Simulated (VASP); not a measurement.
# BN (P6_3/mmc) in VASP: further runs

Runs on BN. Level: LDA. Tasks: elastic constants, vibrations by perturbation theory.

Everything below comes from runs of VASP 6.6.1. Logs are shortened: lines on timing, memory, paths and dates and some standing lists are left out, and cuts for length are marked.

**1. The cell of the first run**

It takes space group P6_3/mmc (No. 194, hexagonal). Conventional cell: a = 2.498 Å, b = 2.498 Å, c = 6.636 Å, α = 90.00°, β = 90.00°, γ = 120.00°. N (site symmetry -6m2) has 3 B at 1.44 Å within 1.9 Å. B (site symmetry -6m2) has 3 N at 1.44 Å within 1.9 Å.

**2. Elastic constants, LDA**

File INCAR:

```
SYSTEM = BN
  ALGO = Normal
  EDIFF = 1E-8
  ENCUT = 600
  GGA = CA
  IBRION = 6
  ISIF = 3
  ISMEAR = 0
  LASPH = .TRUE.
  LCHARG = .FALSE.
  LREAL = .FALSE.
  LWAVE = .FALSE.
  NBANDS = 16
  NELM = 60
  NFREE = 2
  NSW = 1
  POTIM = 0.015
  PREC = Accurate
  SIGMA = 0.01
```

File KPOINTS:

```
k-points
0
G
  9 9 3
  0 0 0
```

File POSCAR:

```
BN
1.0
    2.4982400000      0.0000000000      0.0000000000
   -1.2491200000      2.1635393048      0.0000000000
    0.0000000000      0.0000000000      6.6357000000
N B
2 2
Direct
    0.6666666667      0.3333333333      0.2500000000
    0.3333333333      0.6666666667      0.7500000000
    0.6666666667      0.3333333333      0.7500000000
    0.3333333333      0.6666666667      0.2500000000
```

Potentials or basis: VASP PAW LDA potentials, release 64 (N, B).

Run with:

```bash
$ cat potpaw_LDA.64/N/POTCAR potpaw_LDA.64/B/POTCAR > POTCAR
$ mpirun -np 1 vasp_std > vasp.out
```

OUTCAR:

```text
SYSTEM = BN
   EDIFF = 1E-8
   ENCUT = 600
   GGA = CA
   IBRION = 6
   ISIF = 3
   ISMEAR = 0
   LASPH = .TRUE.
   LREAL = .FALSE.
   NELM = 60
   NFREE = 2
   NSW = 1
   POTIM = 0.015
   PREC = Accurate

 ion  position               nearest neighbor table
   1  0.667  0.333  0.250-   4 1.44   4 1.44   4 1.44
   2  0.333  0.667  0.750-   3 1.44   3 1.44   3 1.44
   3  0.667  0.333  0.750-   2 1.44   2 1.44   2 1.44
   4  0.333  0.667  0.250-   1 1.44   1 1.44   1 1.44

  LATTYP: Found a hexagonal cell.
 ALAT       =     2.4982400000
 C/A-ratio  =     2.6561499296

  Lattice vectors:

 A1 = (   2.4982400000,   0.0000000000,   0.0000000000)
 A2 = (  -1.2491200000,   2.1635393048,   0.0000000000)
 A3 = (   0.0000000000,   0.0000000000,   6.6357000000)

Analysis of symmetry for initial positions (statically):
=====================================================================
 Subroutine PRICEL returns:
 Original cell was already a primitive cell.

 Routine SETGRP: Setting up the symmetry group for a
 hexagonal supercell.

 Subroutine GETGRP returns: Found 24 space group operations
 (whereof 12 operations were pure point group operations)
 out of a pool of 24 trial point group operations.

The static configuration has the point symmetry D_3d.
 The point group associated with its full space group is D_6h.

Analysis of symmetry for dynamics (positions and initial velocities):
=====================================================================
 Subroutine PRICEL returns:
 Original cell was already a primitive cell.

 Routine SETGRP: Setting up the symmetry group for a
 hexagonal supercell.

 Subroutine GETGRP returns: Found 24 space group operations
 (whereof 12 operations were pure point group operations)
[... 806 lines left out ...]
      3      -5.8521      2.00000
      4      -5.7679      2.00000
      5      -4.8809      2.00000
      6      -4.8794      2.00000
[... 8 lines left out ...]
     15      19.2889      0.00000
     16      19.7566      0.00000

 [... further k-points ...]

------------------------ aborting loop because EDIFF is reached ----------------------------------------

  FORCE on cell =-STRESS in cart. coord.  units (eV):
  Direction    XX          YY          ZZ          XY          YZ          ZX
  --------------------------------------------------------------------------------------
  -------------------------------------------------------------------------------------
  Total       -0.8048975     -0.8048975     -0.1786455     -0.0000000      0.0000000      0.0000000
  in kB      -35.9555110    -35.9555110     -7.9802580     -0.0000000      0.0000000      0.0000000
  external PRESSURE =     -26.6304266 kB  Pullay stress =       0.0000000 kB
[... 19 lines left out ...]
  FREE ENERGIE OF THE ION-ELECTRON SYSTEM (eV)
  ---------------------------------------------------
  free  energy   TOTEN  =       -38.5802699274 eV

  energy  without entropy=      -38.5802699274  energy(sigma->0) =      -38.58026993

 INTERNAL STRAIN TENSORS FROM STRAINED CELLS
 ============================================

 INTERNAL STRAIN TENSOR FOR ION    1 for displacements in x,y,z  (eV/Angst):
          X           Y           Z          XY          YZ          ZX
  --------------------------------------------------------------------------------
  x     0.00000     0.00000     0.00000    12.86374     0.00000     0.00000
  y    12.90656   -12.95484     0.00000    -0.00057     0.00012     0.00021
  z    -0.00000     0.00000     0.00000     0.00000    -0.00118    -0.00000

 INTERNAL STRAIN TENSORS FROM DISPLACED ATOMS
 ============================================

 INTERNAL STRAIN TENSOR FOR ION    1 for displacements in x,y,z  (eV/Angst):
          X           Y           Z          XY          YZ          ZX
  --------------------------------------------------------------------------------
  x    -0.00000    -0.00000     0.00000    12.88033     0.00000     0.00000
  y    12.88033   -12.88033     0.00000     0.00000     0.00000     0.00000
  z     0.00000     0.00000     0.00000     0.00000     0.00000     0.00000

 INTERNAL STRAIN TENSOR FOR ION    4 for displacements in x,y,z  (eV/Angst):
          X           Y           Z          XY          YZ          ZX
  --------------------------------------------------------------------------------
  x     0.00000     0.00000     0.00000   -12.71582     0.00000     0.00000
  y   -12.71582    12.71582     0.00000     0.00000     0.00000     0.00000
  z     0.00000     0.00000     0.00000     0.00000     0.00000     0.00000

 Eigenvectors and eigenvalues of the dynamical matrix
 ----------------------------------------------------

   1 f  =   40.851409 THz   256.676971 2PiTHz 1362.656318 cm-1   168.947775 meV
             X         Y         Z           dx          dy          dz
      1.249120  0.721180  1.658925     0.000002    0.466743    0.000000
     -0.000000  1.442360  4.976775     0.000002    0.466743    0.000000
      1.249120  0.721180  4.976775    -0.000002   -0.531179   -0.000000
     -0.000000  1.442360  1.658925    -0.000002   -0.531179   -0.000000
[... 71 lines left out ...]
  12 f/i=    0.001962 THz     0.012331 2PiTHz    0.065461 cm-1     0.008116 meV
             X         Y         Z           dx          dy          dz
      1.249120  0.721180  1.658925    -0.000000   -0.000000   -0.531130
     -0.000000  1.442360  4.976775    -0.000000   -0.000000   -0.531130
      1.249120  0.721180  4.976775    -0.000000   -0.000000   -0.466799
     -0.000000  1.442360  1.658925    -0.000000   -0.000000   -0.466799

--------------------------------------------------------------------------------------------------------

 ELASTIC MODULI CONTR FROM IONIC RELAXATION (kBar)
 Direction    XX          YY          ZZ          XY          YZ          ZX
 --------------------------------------------------------------------------------
 XX        -361.9372    361.9372     -0.0000      0.0000      0.0000      0.0000
 YY         361.9372   -361.9372      0.0000     -0.0000      0.0000      0.0000
 ZZ          -0.0000      0.0000     -0.0000      0.0000      0.0000      0.0000
 XY           0.0000     -0.0000      0.0000   -361.9372      0.0000      0.0000
 YZ           0.0000      0.0000      0.0000      0.0000      0.0000      0.0000
 ZX           0.0000      0.0000      0.0000      0.0000      0.0000      0.0000
 --------------------------------------------------------------------------------

 TOTAL ELASTIC MODULI (kBar)
 Direction    XX          YY          ZZ          XY          YZ          ZX
 --------------------------------------------------------------------------------
 XX        8819.5780   2044.2082     13.2697      0.0000      0.0000      0.0000
 YY        2044.2082   8819.5780     13.2697     -0.0000     -0.0000      0.0000
 ZZ          13.2697     13.2697    201.6198     -0.0000     -0.0000      0.0000
 XY           0.0000     -0.0000     -0.0000   3387.6849      0.0000      0.0000
 YZ           0.0000      0.0000     -0.0000     -0.0000     56.8407      0.0000
 ZX           0.0000      0.0000      0.0000      0.0000      0.0000     56.8408
 --------------------------------------------------------------------------------
```

Run time: 7.6 min. Hardware: 1 thread of Intel Xeon Platinum 8488C (Sapphire Rapids), shared host; peak memory 0.22 GiB.

Results:

- Voigt bulk modulus: 242 GPa
- Highest phonon frequency at Γ, LO-TO splitting left out: 1363 cm⁻¹

Phonon frequencies in cm⁻¹ (negative: imaginary):
```tsv
q point	frequencies
(0.000, 0.000, 0.000)	0 0 0 45 45 96 760 813 1363 1363 1363 1363
```

Elastic tensor in Voigt notation (GPa, in the Cartesian axes of the cell as first typed):
```
878 201  -1   0   0   0
201 878  -1   0   0   0
 -1  -1  19   0   0   0
  0   0   0   6   0   0
  0   0   0   0   6   0
  0   0   0   0   0 339
```

Clamped-ion elastic tensor (GPa):
```
915 165  -1   0   0   0
165 915  -1   0   0   0
 -1  -1  19   0   0   0
  0   0   0   6   0   0
  0   0   0   0   6   0
  0   0   0   0   0 375
```

On the elastic constants: the pressures along x, y and z are −3.6, −3.6 and −0.78 GPa, from OUTCAR's first "in kB" line. That line isn't among those quoted here. With IBRION = 6, VASP's tables follow a convention in which the nine constants of the upper-left block (C11, C12, …, C33) lack the cell's pressure, while stability, moduli and sound speeds follow from the slopes of stress against strain, which include it. So each of those nine had the mean of the pressures along its two axes added, and the others, such as C44, are unchanged. For a stress that isn't hydrostatic this is approximate, and the constants may still be off by about 2.8 GPa. That makes C11 878 GPa in place of 882, and the Voigt bulk modulus 242 GPa in place of 244. The table in the OUTCAR excerpt is as VASP printed it.

Caveat: the cell is under stress, which shifts elastic constants.

**3. Vibrations by perturbation theory, LDA**

File INCAR:

```
SYSTEM = BN
PREC = Accurate
ENCUT = 520
EDIFF = 1E-8
ISMEAR = 0
SIGMA = 0.01
LREAL = .False.
LASPH = .True.
NELM = 60
ALGO = Normal
ISIF = 2
LWAVE = .False.
LCHARG = .False.
IBRION = 8
NSW = 1
LEPSILON = .True.
```

File KPOINTS:

```
Automatic mesh
0
Gamma
  9 9 3
  0 0 0
```

POSCAR is that of step 2.

Potentials or basis: VASP PAW LDA potentials, release 64 (N, B).

Run with:

```bash
$ cat potpaw_LDA.64/N/POTCAR potpaw_LDA.64/B/POTCAR > POTCAR
$ mpirun -np 1 vasp_std > vasp.out
```

OUTCAR:

```text
SYSTEM = BN
   PREC = Accurate
   ENCUT = 520
   EDIFF = 1E-8
   ISMEAR = 0
   LREAL = .False.
   LASPH = .True.
   NELM = 60
   ISIF = 2
   IBRION = 8
   NSW = 1
   LEPSILON = .True.

 ion  position               nearest neighbor table
   1  0.667  0.333  0.250-   4 1.44   4 1.44   4 1.44
   2  0.333  0.667  0.750-   3 1.44   3 1.44   3 1.44
   3  0.667  0.333  0.750-   2 1.44   2 1.44   2 1.44
   4  0.333  0.667  0.250-   1 1.44   1 1.44   1 1.44

  LATTYP: Found a hexagonal cell.
[... 787 lines left out ...]
             X         Y         Z           dx          dy          dz
      1.249120  0.721180  1.658925     0.000000    0.000000    0.531126
     -0.000000  1.442360  4.976775     0.000000    0.000000    0.531126
      1.249120  0.721180  4.976775     0.000000    0.000000    0.466803
     -0.000000  1.442360  1.658925     0.000000    0.000000    0.466803

--------------------------------------------------------------------------------------------------------

 MACROSCOPIC STATIC DIELECTRIC TENSOR IONIC CONTRIBUTION
 ------------------------------------------------------
           1.777702     0.000000    -0.000000
           0.000000     1.777702     0.000000
          -0.000000     0.000000     0.454180
 ------------------------------------------------------

 ELASTIC MODULI CONTR FROM IONIC RELAXATION (kBar)
 Direction    XX          YY          ZZ          XY          YZ          ZX
 --------------------------------------------------------------------------------
 XX        -405.1507    405.1507      0.0000      0.0000     -0.0000      0.0000
 YY         405.1507   -405.1507     -0.0000     -0.0000      0.0000      0.0000
 ZZ           0.0000     -0.0000     -0.0000     -0.0000     -0.0000      0.0000
 XY           0.0000     -0.0000     -0.0000   -405.1507     -0.0000      0.0000
 YZ          -0.0000      0.0000     -0.0000     -0.0000     -0.0000      0.0000
 ZX           0.0000      0.0000      0.0000      0.0000      0.0000      0.0000
 --------------------------------------------------------------------------------

 PIEZOELECTRIC TENSOR IONIC CONTR  for field in x, y, z        (C/m^2)
          XX          YY          ZZ          XY          YZ          ZX
  --------------------------------------------------------------------------------
  x     0.00000    -0.00000    -0.00000     0.00000     0.00000     0.00000
  y     0.00000    -0.00000     0.00000     0.00000    -0.00000     0.00000
  z     0.00000    -0.00000     0.00000    -0.00000     0.00000     0.00000
```

OSZICAR:

```text
N       E                     dE             d eps       ncg     rms          rms(c)
DAV:   1     0.562322676228E+02    0.56232E+02   -0.83676E+03   576   0.123E+03
DAV:   2    -0.386470287743E+02   -0.94879E+02   -0.85532E+02   848   0.249E+02
DAV:   3    -0.425530409033E+02   -0.39060E+01   -0.38808E+01   732   0.531E+01
[... 184 lines left out ...]
RMM:   8    -0.472542603958E-01   -0.23911E-06   -0.10091E-08  1325   0.294E-04    0.332E-05
RMM:   9    -0.472543505692E-01   -0.90173E-07   -0.23411E-08  1367   0.124E-04    0.136E-05
RMM:  10    -0.472543813977E-01   -0.30829E-07   -0.13982E-08  1384   0.830E-05    0.228E-06
RMM:  11    -0.472543919714E-01   -0.10574E-07   -0.34294E-09  1279   0.641E-05    0.671E-07
RMM:  12    -0.472543903136E-01    0.16579E-08   -0.40836E-09  1033   0.612E-05    0.117E-07
 Linear response finished
```

It took 8.2 min on 1 thread of AMD EPYC 7R13, shared host; peak memory 0.19 GiB.

What came out:

```
Electronic dielectric tensor (diagonal)                 : 4.84, 4.84, 2.76
Born charges (mean of the diagonal)                     : N -2.06; B +2.06 e
Highest phonon frequency at Γ, LO-TO splitting left out : 1362 cm⁻¹
```

Phonon frequencies in cm⁻¹ (negative: imaginary):
```csv
q point,frequencies
"(0.000, 0.000, 0.000)",0 0 0 47 47 97 760 813 1362 1362 1362 1362
```

Electronic dielectric tensor:
```
4.84 0.00 0.00
0.00 4.84 0.00
0.00 0.00 2.76
```

Born effective charge tensors (e):
atom 1, N
```
-2.71  0.00  0.00
 0.00 -2.71  0.00
 0.00  0.00 -0.76
```
atom 2, N
```
-2.71  0.00  0.00
 0.00 -2.71  0.00
 0.00  0.00 -0.76
```
atom 3, B
```
2.71 0.00 0.00
0.00 2.71 0.00
0.00 0.00 0.76
```
atom 4, B
```
2.71 0.00 0.00
0.00 2.71 0.00
0.00 0.00 0.76
```

Caveat: the cell wasn't relaxed at this level first, which shifts response properties.
